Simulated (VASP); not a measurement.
# HfB2 in VASP: notebook

HfB2 is run at these levels: PBE; tasks: single point.

Everything below comes from runs of VASP 6.6.1. Logs are shortened: lines on timing, memory, paths and dates and some standing lists are left out, and cuts for length are marked.

## (1) The cell of the first run

It takes space group P6/mmm (No. 191, hexagonal). The conventional cell has a = 3.140 Å, b = 3.140 Å, c = 3.480 Å, α = 90.00°, β = 90.00°, γ = 120.00°. Within 3.3 Å of Hf (site symmetry 6/mmm) lie 12 B at 2.51 Å and 6 Hf at 3.14 Å. B (site symmetry -6m2) has 3 B at 1.81 Å within 2.4 Å.

## (2) Single point, PBE

Contents of INCAR:

```
SYSTEM = HfB2
PREC = Accurate ; ENCUT = 520
EDIFF = 1E-6 ; ISMEAR = 0
SIGMA = 0.1 ; LREAL = .FALSE.
LASPH = .TRUE. ; NELM = 80
ALGO = Normal ; ISIF = 2
LWAVE = .FALSE. ; LCHARG = .FALSE.
GGA = PE ; NBANDS = 15
```

Contents of KPOINTS:

```
Automatic mesh
0
G
  6 6 6
  0 0 0
```

Contents of POSCAR:

```
HfB2
1.0
    3.1400000900      0.0000000000      0.0000000000
   -1.5700000400      2.7193198400      0.0000000000
    0.0000000000      0.0000000000      3.4800000200
Hf B
1 2
Direct
    0.0000000000      0.0000000000      0.0000000000
    0.3333333300      0.6666666700      0.5000000000
    0.6666666700      0.3333333300      0.5000000000
```

Potentials or basis: VASP PAW PBE potentials, release 64 (Hf_pv, B).

Command:

```bash
> cat potpaw_PBE.64/Hf_pv/POTCAR potpaw_PBE.64/B/POTCAR > POTCAR
> mpirun -np 1 vasp_std > vasp.out
```

OUTCAR:

```text
SYSTEM = HfB2
   PREC = Accurate
   ENCUT = 520
   EDIFF = 1E-6
   ISMEAR = 0
   LREAL = .FALSE.
   LASPH = .TRUE.
   NELM = 80
   ISIF = 2
   GGA = PE

 ion  position               nearest neighbor table
   1  0.000  0.000  0.000-   2 2.51   3 2.51   2 2.51   3 2.51   2 2.51   2 2.51   3 2.51   3 2.51
                             3 2.51   3 2.51   2 2.51   2 2.51
   2  0.333  0.667  0.500-   3 1.81   3 1.81   3 1.81   1 2.51   1 2.51   1 2.51   1 2.51   1 2.51
                             1 2.51
   3  0.667  0.333  0.500-   2 1.81   2 1.81   2 1.81   1 2.51   1 2.51   1 2.51   1 2.51   1 2.51
                             1 2.51

  LATTYP: Found a hexagonal cell.
 ALAT       =     3.1400000900
 C/A-ratio  =     1.1082802294

  Lattice vectors:

 A1 = (   3.1400000900,   0.0000000000,   0.0000000000)
 A2 = (  -1.5700000400,   2.7193198400,   0.0000000000)
 A3 = (   0.0000000000,   0.0000000000,   3.4800000200)

Analysis of symmetry for initial positions (statically):
=====================================================================
 Subroutine PRICEL returns:
 Original cell was already a primitive cell.

 Routine SETGRP: Setting up the symmetry group for a
 hexagonal supercell.

 Subroutine GETGRP returns: Found 24 space group operations
 (whereof 24 operations were pure point group operations)
 out of a pool of 24 trial point group operations.

The static configuration has the point symmetry D_6h.

Analysis of symmetry for dynamics (positions and initial velocities):
=====================================================================
 Subroutine PRICEL returns:
 Original cell was already a primitive cell.

 Routine SETGRP: Setting up the symmetry group for a
 hexagonal supercell.

 Subroutine GETGRP returns: Found 24 space group operations
 (whereof 24 operations were pure point group operations)
 out of a pool of 24 trial point group operations.

The dynamic configuration has the point symmetry D_6h.

 Subroutine INISYM returns: Found 24 space group operations
 (whereof 24 operations are pure point group operations),
 and found     1 'primitive' translations

----------------------------------------------------------------------------------------

                                     Primitive cell

  volume of cell :      29.7146

  direct lattice vectors                    reciprocal lattice vectors
     3.140000090  0.000000000  0.000000000     0.318471328  0.183869507  0.000000000
    -1.570000040  2.719319840  0.000000000     0.000000000  0.367739015  0.000000000
     0.000000000  0.000000000  3.480000020     0.000000000  0.000000000  0.287356320

  length of vectors
     3.140000090  3.140000082  3.480000020     0.367739014  0.367739015  0.287356320

  position of ions in fractional coordinates (direct lattice)
     0.000000000  0.000000000  0.000000000
     0.333333330  0.666666670  0.500000000
     0.666666670  0.333333330  0.500000000

  ion indices of the primitive-cell ions
   primitive index   ion index
                 1           1
                 2           2
                 3           3

----------------------------------------------------------------------------------------

 KPOINTS: Automatic mesh

Automatic generation of k-mesh.
 Grid dimensions read from file:
 generate k-points for:    6    6    6

 Generating k-lattice:

  Cartesian coordinates                     Fractional coordinates (reciprocal lattice)
     0.053078555  0.030644918  0.000000000     0.166666667 -0.000000000  0.000000000
     0.000000000  0.061289836  0.000000000     0.000000000  0.166666667  0.000000000
     0.000000000  0.000000000  0.047892720     0.000000000  0.000000000  0.166666667

  Length of vectors
     0.061289836  0.061289836  0.047892720

  Shift w.r.t. Gamma in fractional coordinates (k-lattice)
     0.000000000  0.000000000  0.000000000

 Subroutine IBZKPT returns following result:
 ===========================================

 Found     28 irreducible k-points:

 Following reciprocal coordinates:
            Coordinates               Weight
  0.000000  0.000000  0.000000      1.000000
  0.166667  0.000000  0.000000      6.000000
  0.333333  0.000000  0.000000      6.000000
  0.500000  0.000000  0.000000      3.000000
  0.166667  0.166667  0.000000      6.000000
  0.333333  0.166667  0.000000     12.000000
[... 16 lines left out ...]
  0.166667  0.000000  0.500000      6.000000
  0.333333  0.000000  0.500000      6.000000
 [... further k-points ...]
   k-points           NKPTS =     28   k-points in BZ     NKDIM =     28   number of bands    NBANDS=     15
   number of dos      NEDOS =    301   number of ions     NIONS =      3
   total plane-waves  NPLWV =  16128
   dimension x,y,z NGX =    24 NGY =   24 NGZ =   28
   dimension x,y,z NGXF=    48 NGYF=   48 NGZF=   56
   ions per type =               1   2
   NGX,Y,Z   is equivalent  to a cutoff of  12.71, 12.71, 13.38 a.u.
   NGXF,Y,Z  is equivalent  to a cutoff of  25.41, 25.41, 26.75 a.u.
 SYSTEM =  HfB2
   PREC   = accura    normal or accurate (medium, high low for compatibility)
   ISTART =      0    job   : 0-new  1-cont  2-samecut
   ICHARG =      2    charge: 1-file 2-atom 10-const
   ISPIN  =      1    spin polarized calculation?
   LNONCOLLINEAR =      F non collinear calculations
   LSORBIT =      F    spin-orbit coupling
   LASPH  =      T    aspherical Exc in radial PAW
   ENCUT  =  520.0 eV  38.22 Ry    6.18 a.u.   5.84  5.84  6.47*2*pi/ulx,y,z
   NELM   =     80;   NELMIN=  2; NELMDL= -5     # of ELM steps
   EDIFF  = 0.1E-05   stopping-criterion for ELM
   LREAL  =      F    real-space projection
   EDIFFG = 0.1E-04   stopping-criterion for IOM
   NSW    =      0    number of steps for IOM
   IBRION =     -1    ionic relax: 0-MD 1-quasi-New 2-CG
   NFREE  =      0    steps in history (QN), initial steepest desc. (CG)
   ISIF   =      2    stress and relaxation
   ISYM   =      2    0-nonsym 1-usesym 2-fastsym
   POTIM  = 0.5000    time-step for ionic-motion
   TEBEG  =    0.0;   TEEND  =   0.0 temperature during run
   PSTRESS=    0.0 pullay stress
   NELECT =      16.0000    total number of electrons
   NUPDOWN=      -1.0000    fix difference up-down
   EMIN   =  10.00;   EMAX   =-10.00  energy-range for DOS
   EFERMI =   0.00;   METHOD = LEGACY
   ISMEAR =     0;   SIGMA  =   0.10  broadening in eV -4-tet -1-fermi 0-gaus
   EFERMI_NEDOS =   21; number of points for ismear=-14 and -15
   IALGO  =     38    algorithm
   IMIX   =      4    mixing-type and parameters
     AMIX     =   0.40;   BMIX     =  1.00
     AMIX_MAG =   1.60;   BMIX_MAG =  1.00
  volume/ion in A,a.u.               =       9.90        66.84
  Fermi-wavevector in a.u.,A,eV,Ry     =   1.331860  2.516850 24.134692  1.773850
  Thomas-Fermi vector in A             =   2.460838
   LORBIT       =      0    0 simple, 1 ext, 2 COOP (PROOUT), +10 PAW based schemes
   GGA     = PE    functional components
   LHFCALC =     F    Hartree Fock is set to
   AEXX    =    0.0000 exact exchange contribution
   IVDW    =     0    specifies the selected vdW correction
   LEPSILON=     F    determine dielectric tensor
   LRPA    =     F    only Hartree local field effects (RPA)
 non-spin polarized calculation
 Gauss-broadening in eV      SIGMA  =   0.10
  energy-cutoff  :      520.00
  volume of cell :       29.71
 maximum number of plane-waves:       816
 NGX is ok and might be reduce to    24

 number of electron      15.9999998 magnetization

 Free energy of the ion-electron system (eV)
  ---------------------------------------------------
  ext. energy  EPLUGINS =         0.00000000
  ---------------------------------------------------
  free energy    TOTEN  =       -26.34550216 eV

  energy without entropy =      -26.34031756  energy(sigma->0) =      -26.34290986

 E-fermi :   7.2727     XC(G=0): -12.5970

 val. band max:        7.1830800544   @ k =   0.1667   0.1667   0.1667
 cond. band min:       7.3145740341   @ k =   0.1667   0.1667   0.1667
 fundamental gap:      0.1314939796
 Fermi energy:         7.2726831663

 k-point     1 :       0.0000    0.0000    0.0000
  band No.  band energies     occupation
      1     -22.9740      2.00000
      2     -22.4497      2.00000
      3     -22.4497      2.00000
      4      -6.0901      2.00000
      5       4.6723      2.00000
      6       4.7718      2.00000
      7       4.7718      2.00000
      8       4.8830      2.00000
      9      11.6953      0.00000
     10      11.6953      0.00000
     11      12.3414      0.00000
     12      12.3414      0.00000
     13      12.6515      0.00000
     14      12.6515      0.00000
     15      12.6622      0.00000

 k-point     2 :       0.1667    0.0000    0.0000
  band No.  band energies     occupation
      1     -22.9411      2.00000
      2     -22.6499      2.00000
      3     -22.4944      2.00000
      4      -5.5060      2.00000
      5       3.3278      2.00000
      6       4.4416      2.00000
      7       4.7068      2.00000
      8       5.1814      2.00000
      9      10.1222      0.00000
     10      11.3192      0.00000
     11      11.3621      0.00000
     12      12.0184      0.00000
     13      13.6200      0.00000
     14      14.6274      0.00000
     15      14.8055      0.00000
[... 365 lines left out ...]
      3     -22.4718      2.00000
      4      -3.5401      2.00000
      5       0.1506      2.00000
      6       3.9950      2.00000
      7       4.6729      2.00000
      8       6.9478      2.00000
      9       9.5307      0.00000
     10       9.6871      0.00000
     11      10.3600      0.00000
     12      10.4838      0.00000
     13      15.0688      0.00000
     14      15.9806      0.00000
     15      18.5502      0.00000

 k-point    24 :       0.3333    0.0000    0.5000
  band No.  band energies     occupation
      1     -23.1185      2.00000
      2     -22.9896      2.00000
      3     -22.5558      2.00000
      4      -3.0908      2.00000
      5       1.3595      2.00000
      6       2.0426      2.00000
      7       3.1989      2.00000
      8       5.2564      2.00000
      9      10.9817      0.00000
     10      11.4199      0.00000
     11      11.8314      0.00000
     12      13.6021      0.00000
     13      15.8829      0.00000
     14      16.5679      0.00000
     15      18.7685      0.00000

 [... further k-points ...]

------------------------ aborting loop because EDIFF is reached ----------------------------------------

  FORCE on cell =-STRESS in cart. coord.  units (eV):
  Direction    XX          YY          ZZ          XY          YZ          ZX
  --------------------------------------------------------------------------------------
  -------------------------------------------------------------------------------------
  Total        0.3555228      0.3555228     -0.0357462      0.0000000      0.0000000      0.0000000
  in kB       19.1694157     19.1694156     -1.9273989      0.0000000      0.0000000      0.0000000
  external PRESSURE =      12.1371441 kB  Pullay stress =       0.0000000 kB

 VOLUME and BASIS-vectors are now :
 -----------------------------------------------------------------------------
  energy-cutoff  :      520.00
  volume of cell :       29.71
      direct lattice vectors                 reciprocal lattice vectors
     3.140000090  0.000000000  0.000000000     0.318471328  0.183869507  0.000000000
    -1.570000040  2.719319840  0.000000000     0.000000000  0.367739015  0.000000000
     0.000000000  0.000000000  3.480000020     0.000000000  0.000000000  0.287356320

 POSITION                                       TOTAL-FORCE (eV/Angst)
 -----------------------------------------------------------------------------------
      0.00000      0.00000      0.00000        -0.000000      0.000000      0.000000
     -0.00000      1.81288      1.74000        -0.000000     -0.000000      0.000000
      1.57000      0.90644      1.74000         0.000000      0.000000      0.000000
 -----------------------------------------------------------------------------------
    total drift:                                0.000000     -0.000000     -0.000000

  FREE ENERGIE OF THE ION-ELECTRON SYSTEM (eV)
  ---------------------------------------------------
  free  energy   TOTEN  =       -26.3455021553 eV

  energy  without entropy=      -26.3403175613  energy(sigma->0) =      -26.34290986
```

Run time: 11 s. Hardware: 1 thread of Intel Xeon Platinum 8488C (Sapphire Rapids), shared host; peak memory 0.14 GiB.

What came out:

```
Free energy            : -26.3455 eV
Pressure               : 1.2 GPa
Band gap on the k mesh : zero (bands 8 and 9 overlap by 1.15 eV)
```

Levels at points of the mesh, in eV from the Fermi level:
```tsv
k point	band 6	band 7	band 8	band 9	band 10	band 11
(0.00, 0.00, 0.00)	-2.50	-2.50	-2.39	4.42	4.42	5.07
(0.50, 0.00, 0.00)	-3.73	-3.05	-2.46	2.50	3.12	5.97
(0.00, 0.00, 0.50)	-0.81	-0.81	0.71	0.71	1.42	1.42
(0.50, 0.00, 0.50)	-4.58	-4.30	-2.27	4.39	4.55	6.67
```

Caveat: the k points lie up to 0.39 Å⁻¹ apart, too coarse for converged energies and pressures of a metal; spin-orbit coupling is left out, which moves the levels of the heavy elements.

(Part 1 of 2 ends here.)

The gap in the log of VASP goes by the Fermi energy; the results here count the filled bands.